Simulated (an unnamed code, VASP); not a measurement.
**One calculation of K2Hf, two programs**

```xyz
3
Lattice="0.0000 3.5687 3.5687 3.5687 0.0000 3.5687 3.5687 3.5687 0.0000" Properties=species:S:1:pos:R:3 pbc="T T T"
K     1.7843    1.7843    1.7843
K     5.3530    5.3530    5.3530
Hf    0.0000    0.0000    0.0000
```

Alike in both runs: task relaxation of cell and atoms; functional PBE; k mesh 4 × 4 × 4; occupations gaussian, width 0.1 eV; no spin polarisation.

|  | VASP | unnamed code |
| --- | --- | --- |
| version | VASP 6.6.1 | unnamed code |
| potentials or method | VASP PAW PBE potentials, release 64 (K_sv, Hf_pv), cutoff 600 eV | scalar-relativistic, plane waves, PAW |
| valence electrons in the cell | 28 | 44 |

The unnamed code gave:

| Quantity | Value |
| --- | --- |
| gap on the k mesh at the Fermi level, each at its own relaxed structure (eV) | none |
| relaxed volume (Å³/atom) | 58.58 |
| relaxed length of the cell vector where the two differ most in proportion (Å) | 6.287 |

Question: Which values does VASP return?

Answer: gap on the k mesh at the Fermi level, each at its own relaxed structure (eV): none; relaxed volume (Å³/atom): 58.28; relaxed length of the cell vector where the two differ most in proportion (Å): 6.277.

A gap of «none» marks a metal or a gap that the smearing closes. VASP's potentials hold 28 valence electrons a cell and the unnamed code's 44, so a difference there can come from the potentials and not from the codes.

The k mesh is coarse, so the values compare programs but aren't converged. Spin-orbit coupling is off throughout. Noted on VASP's run: the volume moved by over 15 %.

How long it took:

|  | VASP | unnamed code |
| --- | --- | --- |
| wall time | not given | 10 s |
| run on | 1 core | 1 thread |
| processor | Intel Xeon Platinum 8375C (Ice Lake) | Intel Xeon 6975P-C (Granite Rapids) |
| launch command | `mpirun -np 1 vasp_std > vasp.out` | `dft run input.yaml --threads 1 --pin off --max-ram 2560MiB --backend cpu --events-out ev --progress --plain --runs-dir out` |

Each time is that of a single run on a shared host, so it is rough. The unnamed code's time covers its whole relaxation, of 9 steps. The unnamed code was a development build.
